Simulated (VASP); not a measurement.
# Al3BP2 (R-3m) in VASP: further runs

Al3BP2 is run at these levels: PBE; tasks: single point.

All numbers are computed with VASP 6.6.1; they aren't measurements. Logs are shortened: lines on timing, memory, paths and dates and some standing lists are left out, and cuts for length are marked.

### 1 The cell of the first run

Symmetry: R-3m, No. 166, trigonal system. Conventional cell: a = 5.145 Å, b = 5.145 Å, c = 12.203 Å, α = 90.00°, β = 90.00°, γ = 120.00°. Al (site symmetry 2/m) has 2 B at 2.52 Å and 4 Al at 2.57 Å and 6 P at 2.94 to 2.99 Å within 3.3 Å. B (site symmetry -3m) has 6 Al at 2.52 Å and 6 P at 3.01 Å within 3.3 Å. P (site symmetry 3m) has 9 Al at 2.94 to 2.99 Å and 3 B at 3.01 Å and 4 P at 3.06 to 3.14 Å within 3.9 Å.

The cell was generated, and may not be a known phase.

### 2 Single point, PBE

INCAR reads:

```
  PREC = Accurate
  ENCUT = 500
  EDIFF = 1E-6
  ISMEAR = 0
  SIGMA = 0.1
  LREAL = F
  LASPH = T
  NELM = 120
  ALGO = Normal
  ISIF = 2
  LWAVE = F
  LCHARG = T
  GGA = PE
  LELF = T
  LVHAR = T
  NBANDS = 20
  GGA_COMPAT = F
```

KPOINTS reads:

```
regular mesh
0
Gamma
  6 6 6
```

POSCAR reads:

```
Al3BP2
1.0
    2.5725367900      1.4852548100      4.0675106400
   -2.5725367900      1.4852548100      4.0675106400
    0.0000000000     -2.9705096100      4.0675106400
Al B P
3 1 2
Direct
    0.0000000000      0.5000000000      0.0000000000
    0.5000000000      0.0000000000      0.0000000000
    0.0000000000      0.0000000000      0.5000000000
    0.0000000000      0.0000000000      0.0000000000
    0.6254743900      0.6254743900      0.6254743900
    0.3745256100      0.3745256100      0.3745256100
```

Potentials or basis: VASP PAW PBE potentials, release 64 (Al, B, P).

Launch:

```
$ cat potpaw_PBE.64/Al/POTCAR potpaw_PBE.64/B/POTCAR potpaw_PBE.64/P/POTCAR > POTCAR
$ mpirun -np 1 vasp_std > vasp.out
```

OUTCAR:

```text
PREC = Accurate
   ENCUT = 500
   EDIFF = 1E-6
   ISMEAR = 0
   LREAL = F
   LASPH = T
   NELM = 120
   ISIF = 2
   GGA = PE

 ion  position               nearest neighbor table
   1  0.000  0.500  0.000-   4 2.52   4 2.52   3 2.57   3 2.57   2 2.57   2 2.57   6 2.94   5 2.94
                             5 2.99   6 2.99   5 2.99   6 2.99
   2  0.500  0.000  0.000-   4 2.52   4 2.52   3 2.57   3 2.57   1 2.57   1 2.57   6 2.94   5 2.94
                             5 2.99   6 2.99   6 2.99   5 2.99
   3  0.000  0.000  0.500-   4 2.52   4 2.52   2 2.57   1 2.57   1 2.57   2 2.57   6 2.94   5 2.94
                             5 2.99   6 2.99   5 2.99   6 2.99
   4  0.000  0.000  0.000-   3 2.52   3 2.52   1 2.52   2 2.52   1 2.52   2 2.52
   5  0.625  0.625  0.625-   1 2.94   2 2.94   3 2.94   1 2.99   2 2.99   2 2.99   1 2.99   3 2.99
                             3 2.99
   6  0.375  0.375  0.375-   1 2.94   2 2.94   3 2.94   2 2.99   1 2.99   2 2.99   1 2.99   3 2.99
                             3 2.99

  LATTYP: Found a trigonal (rhomboedric) cell.
 ALAT       =     5.0367221675
 COS(alpha) =     0.4782563238

  Lattice vectors:

 A1 = (   2.5725367900,   1.4852548100,   4.0675106400)
 A2 = (  -2.5725367900,   1.4852548100,   4.0675106400)
 A3 = (   0.0000000000,  -2.9705096100,   4.0675106400)

Analysis of symmetry for initial positions (statically):
=====================================================================
 Subroutine PRICEL returns:
 Original cell was already a primitive cell.

 Routine SETGRP: Setting up the symmetry group for a
 trigonal (rhombohedral) supercell.

 Subroutine GETGRP returns: Found 12 space group operations
 (whereof 12 operations were pure point group operations)
 out of a pool of 12 trial point group operations.

The static configuration has the point symmetry D_3d.

Analysis of symmetry for dynamics (positions and initial velocities):
=====================================================================
 Subroutine PRICEL returns:
 Original cell was already a primitive cell.

 Routine SETGRP: Setting up the symmetry group for a
 trigonal (rhombohedral) supercell.

 Subroutine GETGRP returns: Found 12 space group operations
 (whereof 12 operations were pure point group operations)
 out of a pool of 12 trial point group operations.

The dynamic configuration has the point symmetry D_3d.

 Subroutine INISYM returns: Found 12 space group operations
 (whereof 12 operations are pure point group operations),
 and found     1 'primitive' translations

----------------------------------------------------------------------------------------

                                     Primitive cell

  volume of cell :      93.2486

  direct lattice vectors                    reciprocal lattice vectors
     2.572536790  1.485254810  4.067510640     0.194360680  0.112214191  0.081950206
    -2.572536790  1.485254810  4.067510640    -0.194360680  0.112214191  0.081950206
     0.000000000 -2.970509610  4.067510640     0.000000000 -0.224428382  0.081950206

  length of vectors
     5.036722168  5.036722168  5.036722163     0.238922445  0.238922445  0.238922445

  position of ions in fractional coordinates (direct lattice)
     1.000000000  0.500000000  0.000000000
     0.500000000  1.000000000  0.000000000
     0.000000000  0.000000000  0.500000000
     0.000000000  0.000000000  0.000000000
     0.625474390  0.625474390  0.625474390
     0.374525610  0.374525610  0.374525610

  ion indices of the primitive-cell ions
   primitive index   ion index
                 1           1
                 2           2
                 3           3
                 4           4
                 5           5
                 6           6

----------------------------------------------------------------------------------------

 KPOINTS: regular mesh

Automatic generation of k-mesh.
 Grid dimensions read from file:
 generate k-points for:    6    6    6

 Generating k-lattice:

  Cartesian coordinates                     Fractional coordinates (reciprocal lattice)
     0.032393447  0.018702365  0.013658368     0.166666667 -0.000000000  0.000000000
    -0.032393447  0.018702365  0.013658368    -0.000000000  0.166666667  0.000000000
     0.000000000 -0.037404730  0.013658368     0.000000000  0.000000000  0.166666667

  Length of vectors
     0.039820408  0.039820408  0.039820408

  Shift w.r.t. Gamma in fractional coordinates (k-lattice)
     0.000000000  0.000000000  0.000000000

 Subroutine IBZKPT returns following result:
 ===========================================

 Found     32 irreducible k-points:

 Following reciprocal coordinates:
            Coordinates               Weight
  0.000000  0.000000  0.000000      1.000000
  0.166667 -0.000000  0.000000      6.000000
  0.333333  0.000000  0.000000      6.000000
  0.500000  0.000000 -0.000000      3.000000
  0.166667  0.166667  0.000000      6.000000
  0.333333  0.166667  0.000000     12.000000
[... 16 lines left out ...]
  0.500000  0.500000  0.166667      6.000000
 -0.333333  0.500000  0.166667     12.000000
 [... further k-points ...]
   k-points           NKPTS =     32   k-points in BZ     NKDIM =     32   number of bands    NBANDS=     20
   number of dos      NEDOS =    301   number of ions     NIONS =      6
   total plane-waves  NPLWV =  64000
   dimension x,y,z NGX =    40 NGY =   40 NGZ =   40
   dimension x,y,z NGXF=    80 NGYF=   80 NGZF=   80
   ions per type =               3   1   2
   NGX,Y,Z   is equivalent  to a cutoff of  13.20, 13.20, 13.20 a.u.
   NGXF,Y,Z  is equivalent  to a cutoff of  26.41, 26.41, 26.41 a.u.
 SYSTEM =  unknown system
   PREC   = accura    normal or accurate (medium, high low for compatibility)
   ISTART =      0    job   : 0-new  1-cont  2-samecut
   ICHARG =      2    charge: 1-file 2-atom 10-const
   ISPIN  =      1    spin polarized calculation?
   LNONCOLLINEAR =      F non collinear calculations
   LSORBIT =      F    spin-orbit coupling
   LASPH  =      T    aspherical Exc in radial PAW
   ENCUT  =  500.0 eV  36.75 Ry    6.06 a.u.   9.18  9.18  9.18*2*pi/ulx,y,z
   NELM   =    120;   NELMIN=  2; NELMDL= -5     # of ELM steps
   EDIFF  = 0.1E-05   stopping-criterion for ELM
   LREAL  =      F    real-space projection
[... 7 lines left out ...]
   TEBEG  =    0.0;   TEEND  =   0.0 temperature during run
   PSTRESS=    0.0 pullay stress
   NELECT =      22.0000    total number of electrons
   NUPDOWN=      -1.0000    fix difference up-down
   EMIN   =  10.00;   EMAX   =-10.00  energy-range for DOS
   EFERMI =   0.00;   METHOD = LEGACY
   ISMEAR =     0;   SIGMA  =   0.10  broadening in eV -4-tet -1-fermi 0-gaus
   EFERMI_NEDOS =   21; number of points for ismear=-14 and -15
   IALGO  =     38    algorithm
   IMIX   =      4    mixing-type and parameters
     AMIX     =   0.40;   BMIX     =  1.00
     AMIX_MAG =   1.60;   BMIX_MAG =  1.00
  volume/ion in A,a.u.               =      15.54       104.88
  Fermi-wavevector in a.u.,A,eV,Ry     =   1.011583  1.911615 13.922846  1.023300
  Thomas-Fermi vector in A             =   2.144641
   LORBIT       =      0    0 simple, 1 ext, 2 COOP (PROOUT), +10 PAW based schemes
   GGA     = PE    functional components
   LHFCALC =     F    Hartree Fock is set to
   AEXX    =    0.0000 exact exchange contribution
   IVDW    =     0    specifies the selected vdW correction
   LEPSILON=     F    determine dielectric tensor
   LRPA    =     F    only Hartree local field effects (RPA)
 non-spin polarized calculation
 Gauss-broadening in eV      SIGMA  =   0.10
  energy-cutoff  :      500.00
  volume of cell :       93.25
 maximum number of plane-waves:      2408
 NGX is ok and might be reduce to    40

 number of electron      21.9999999 magnetization

 Free energy of the ion-electron system (eV)
  ---------------------------------------------------
  ext. energy  EPLUGINS =         0.00000000
  ---------------------------------------------------
  free energy    TOTEN  =       -24.33654215 eV

  energy without entropy =      -24.32195613  energy(sigma->0) =      -24.32924914

 E-fermi :   7.4420     XC(G=0): -10.4729

 val. band max:        7.4229221500   @ k =  -0.1667   0.3333   0.1667
 cond. band min:       7.4612345074   @ k =  -0.3333   0.3333   0.0000
 fundamental gap:      0.0383123574
 Fermi energy:         7.4420146996

 k-point     1 :       0.0000    0.0000    0.0000
  band No.  band energies     occupation
      1      -5.6598      2.00000
      2      -0.9587      2.00000
      3       0.5715      2.00000
      4       3.1855      2.00000
      5       3.3552      2.00000
      6       3.3552      2.00000
[... 12 lines left out ...]
     19      15.5289      0.00000
     20      16.4361      0.00000

 k-point     2 :       0.1667   -0.0000    0.0000
  band No.  band energies     occupation
      1      -5.4603      2.00000
      2      -1.3104      2.00000
      3       0.0531      2.00000
      4       2.5958      2.00000
      5       2.8362      2.00000
      6       2.9728      2.00000
[... 12 lines left out ...]
     19      15.0940      0.00000
     20      15.8490      0.00000

 k-point     3 :       0.3333    0.0000    0.0000
  band No.  band energies     occupation
      1      -4.8939      2.00000
      2      -2.3453      2.00000
      3      -0.5149      2.00000
      4       1.9632      2.00000
      5       2.5531      2.00000
      6       2.7374      2.00000
[... 12 lines left out ...]
     19      14.3823      0.00000
     20      14.7299      0.00000

 k-point     4 :       0.5000    0.0000   -0.0000
  band No.  band energies     occupation
      1      -4.3317      2.00000
      2      -3.1685      2.00000
      3      -0.6623      2.00000
      4       1.7115      2.00000
      5       2.5596      2.00000
      6       2.7153      2.00000
[... 12 lines left out ...]
     19      13.5447      0.00000
     20      13.7157      0.00000

 k-point     5 :       0.1667    0.1667    0.0000
  band No.  band energies     occupation
      1      -5.3879      2.00000
      2      -1.3555      2.00000
      3       0.0755      2.00000
      4       2.0797      2.00000
      5       2.2035      2.00000
      6       2.2126      2.00000
[... 12 lines left out ...]
     19      14.3049      0.00000
     20      15.6935      0.00000

 k-point     6 :       0.3333    0.1667    0.0000
  band No.  band energies     occupation
      1      -4.9337      2.00000
      2      -2.0130      2.00000
      3      -0.5769      2.00000
      4       1.2748      2.00000
      5       1.7221      2.00000
      6       2.6665      2.00000
[... 12 lines left out ...]
     19      13.5296      0.00000
     20      14.7276      0.00000

 k-point     7 :       0.5000    0.1667    0.0000
  band No.  band energies     occupation
      1      -4.2609      2.00000
      2      -2.9531      2.00000
      3      -1.0410      2.00000
      4       0.8893      2.00000
      5       1.7648      2.00000
      6       3.2492      2.00000
[... 12 lines left out ...]
     19      13.5730      0.00000
     20      13.7366      0.00000
[... 277 lines left out ...]
 k-point    20 :       0.5000    0.3333    0.1667
  band No.  band energies     occupation
      1      -4.3471      2.00000
      2      -2.4880      2.00000
      3      -1.0818      2.00000
      4      -0.0613      2.00000
      5       2.3771      2.00000
      6       2.5254      2.00000
[... 12 lines left out ...]
     19      12.1387      0.00000
     20      13.4507      0.00000

 k-point    21 :      -0.3333    0.3333    0.1667
  band No.  band energies     occupation
      1      -3.8426      2.00000
      2      -2.9869      2.00000
      3      -1.4700      2.00000
      4      -0.3136      2.00000
      5       2.5555      2.00000
      6       2.8680      2.00000
[... 12 lines left out ...]
     19      12.9266      0.00000
     20      13.4293      0.00000

 k-point    22 :      -0.1667    0.3333    0.1667
  band No.  band energies     occupation
      1      -4.4085      2.00000
      2      -2.4389      2.00000
      3      -1.2598      2.00000
      4       0.1959      2.00000
      5       2.4438      2.00000
      6       2.7818      2.00000
[... 12 lines left out ...]
     19      13.1927      0.00000
     20      13.5434      0.00000

 k-point    23 :       0.5000    0.5000    0.1667
  band No.  band energies     occupation
      1      -3.9182      2.00000
      2      -2.8711      2.00000
      3      -0.9690      2.00000
      4      -0.4959      2.00000
      5       1.2851      2.00000
      6       2.2424      2.00000
[... 12 lines left out ...]
     19      11.5631      0.00000
     20      12.7921      0.00000

 k-point    24 :      -0.3333    0.5000    0.1667
  band No.  band energies     occupation
      1      -3.4111      2.00000
      2      -3.2933      2.00000
      3      -1.2388      2.00000
      4      -0.9131      2.00000
      5       2.1766      2.00000
      6       2.4093      2.00000
[... 12 lines left out ...]
     19      12.7564      0.00000
     20      12.9934      0.00000

 [... further k-points ...]

------------------------ aborting loop because EDIFF is reached ----------------------------------------

  FORCE on cell =-STRESS in cart. coord.  units (eV):
  Direction    XX          YY          ZZ          XY          YZ          ZX
  --------------------------------------------------------------------------------------
  -------------------------------------------------------------------------------------
  Total        0.3371757      0.3371757    -10.3231578      0.0000000     -0.0000000      0.0000000
  in kB        5.7932776      5.7932776   -177.3701934      0.0000000     -0.0000001      0.0000000
  external PRESSURE =     -55.2612127 kB  Pullay stress =       0.0000000 kB

 VOLUME and BASIS-vectors are now :
 -----------------------------------------------------------------------------
  energy-cutoff  :      500.00
  volume of cell :       93.25
      direct lattice vectors                 reciprocal lattice vectors
     2.572536790  1.485254810  4.067510640     0.194360680  0.112214191  0.081950206
    -2.572536790  1.485254810  4.067510640    -0.194360680  0.112214191  0.081950206
     0.000000000 -2.970509610  4.067510640     0.000000000 -0.224428382  0.081950206

 POSITION                                       TOTAL-FORCE (eV/Angst)
 -----------------------------------------------------------------------------------
     -1.28627      0.74263      2.03376        -0.000000      0.000000      0.000000
      1.28627      0.74263      2.03376        -0.000000      0.000000      0.000000
      0.00000     -1.48525      2.03376         0.000000      0.000000      0.000000
      0.00000      0.00000      0.00000        -0.000000      0.000000      0.000000
      0.00000      0.00000      7.63237        -0.000000     -0.000000     -0.161864
      0.00000      0.00000      4.57016        -0.000000      0.000000      0.161864
 -----------------------------------------------------------------------------------
    total drift:                               -0.000000     -0.000000     -0.000000

  FREE ENERGIE OF THE ION-ELECTRON SYSTEM (eV)
  ---------------------------------------------------
  free  energy   TOTEN  =       -24.3365421543 eV

  energy  without entropy=      -24.3219561328  energy(sigma->0) =      -24.32924914
```

It took 69 s on 1 thread of Intel Xeon 8481C, shared host; peak memory 0.25 GiB.

Results:

```yaml
Free_energy: -24.3365 eV
Pressure: -5.5 GPa
Largest_force: 0.162 eV/Å
Band_gap_on_the_k_mesh: zero (bands 11 and 12 overlap by 2.43 eV)
```

Forces in eV/Å, atoms in the order of the input:
```
Al   0.000  0.000  0.000
Al   0.000  0.000  0.000
Al   0.000  0.000  0.000
B    0.000  0.000  0.000
P    0.000  0.000 -0.162
P    0.000  0.000  0.162
```

Stress tensor (GPa, compression positive):
```
  0.58   0.00   0.00
  0.00   0.58   0.00
  0.00   0.00 -17.74
```

Levels at points of the mesh, in eV from the Fermi level:
| k point | band 7 | band 8 | band 9 | band 10 | band 11 | band 12 | band 13 | band 14 | band 15 | band 16 |
| --- | --- | --- | --- | --- | --- | --- | --- | --- | --- | --- |
| (0.00, 0.00, 0.00) | -4.02 | -3.88 | -3.59 | -3.59 | -2.58 | -0.62 | -0.62 | -0.54 | -0.54 | 4.01 |
| (0.50, 0.00, 0.00) | -4.49 | -3.78 | -1.71 | -1.46 | 0.13 | 0.41 | 0.63 | 0.80 | 1.77 | 3.88 |
| (0.50, 0.50, 0.00) | -1.53 | -1.09 | -0.44 | 0.22 | 0.36 | 0.99 | 1.22 | 2.17 | 2.17 | 2.20 |
| (0.50, 0.50, 0.50) | -4.01 | -4.01 | -1.94 | -1.84 | 0.71 | 0.71 | 1.71 | 1.71 | 2.20 | 3.01 |

Caveat: the stress differs along the axes, from -18 to 1 GPa.

### 3 Single point, PBE

This run uses another cell than the first one, of 15.33 Å³/atom.

INCAR reads:

```
PREC = Accurate
ENCUT = 500
EDIFF = 1E-6
ISMEAR = 0
SIGMA = 0.1
LREAL = F
LASPH = T
NELM = 120
ALGO = Normal
ISIF = 2
LWAVE = F
LCHARG = F
GGA = PE
NBANDS = 20
GGA_COMPAT = F
```

KPOINTS reads:

```
Automatic mesh
0
Gamma
  12 12 12
```

POSCAR reads:

```
Al3BP2
1.0
    3.1018588163      1.7908590226      2.7604110800
   -3.1018588163      1.7908590226      2.7604110800
    0.0000000000     -3.5817180452      2.7604110800
Al B P
3 1 2
Direct
    0.0000000000      0.5000000000      0.0000000000
    0.5000000000      0.0000000000      0.0000000000
    0.0000000000      0.0000000000      0.5000000000
    0.0000000000      0.0000000000      0.0000000000
    0.6295639660      0.6295639660      0.6295639660
    0.3704360340      0.3704360340      0.3704360340
```

Potentials or basis: VASP PAW PBE potentials, release 64 (Al, B, P).

Launch:

```
$ cat potpaw_PBE.64/Al/POTCAR potpaw_PBE.64/B/POTCAR potpaw_PBE.64/P/POTCAR > POTCAR
$ mpirun -np 1 vasp_std > vasp.out
```

Run time: 4.2 min. Hardware: 1 thread of Intel Xeon 8481C, shared host; peak memory 0.41 GiB.

The run converged. Its results:

| Property | Result |
| --- | --- |
| Free energy | -27.7398 eV |
| Pressure | -0.1 GPa |
| Largest force | 0.056 eV/Å |
| Band gap on the k mesh | zero (bands 11 and 12 overlap by 2.47 eV) |

Forces on the atoms (eV/Å):
```
Al   0.000  0.000  0.000
Al   0.000  0.000  0.000
Al   0.000  0.000  0.000
B    0.000  0.000  0.000
P    0.000  0.000 -0.056
P    0.000  0.000  0.056
```

Stress tensor (GPa, compression positive):
```
-0.03  0.00  0.00
 0.00 -0.03  0.00
 0.00  0.00 -0.14
```

Levels at points of the mesh, in eV from the Fermi level:
```
           k point  band 9  band 10  band 11  band 12  band 13  band 14
(0.00, 0.00, 0.00)   -2.49    -1.18    -1.18     1.65     1.65     1.66
(0.50, 0.00, 0.00)   -2.34    -1.79    -1.05     0.19     1.19     3.02
(0.50, 0.50, 0.00)   -2.59    -1.57    -1.41    -0.07     2.46     2.90
(0.50, 0.50, 0.50)   -0.63     1.38     1.38     2.49     4.68     4.68
```

The gap in the log of VASP goes by the Fermi energy; the results here count the filled bands.